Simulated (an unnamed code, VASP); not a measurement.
# ZnSn3: VASP beside the unnamed code

```
Zn Sn
1.0
     5.23357    0.00000    0.00000
     2.61679    4.53241    0.00000
     2.61679    1.51080    4.27319
Zn Sn
1 3
Direct
  0.00000 0.00000 0.00000
  0.25000 0.25000 0.25000
  0.75000 0.75000 0.75000
  0.50000 0.50000 0.50000
```

Alike in both runs: task single point; functional LDA; k mesh 5 × 5 × 5; occupations methfessel-paxton of order 1, width 0.1 eV; no spin polarisation.

```csv
,VASP,unnamed code
version,VASP 6.6.1,unnamed code
potentials or method,"VASP PAW LDA potentials, release 64 (Zn, Sn_d), cutoff 520 eV",all-electron (LAPW or listed datasets)
```

|  | VASP | unnamed code | unnamed code less VASP |
| --- | --- | --- | --- |
| gap on the k mesh at the Fermi level (eV) | none | none | - |
| pressure (GPa) | -4.3 | -4.4 | -0.12 |

LDA's correlation is that of Perdew and Zunger in VASP and of Perdew and Wang (1992) in the unnamed code. A gap of «none» marks a metal or a gap that the smearing closes. The unnamed code ran all-electron here, and VASP with PAW potentials.
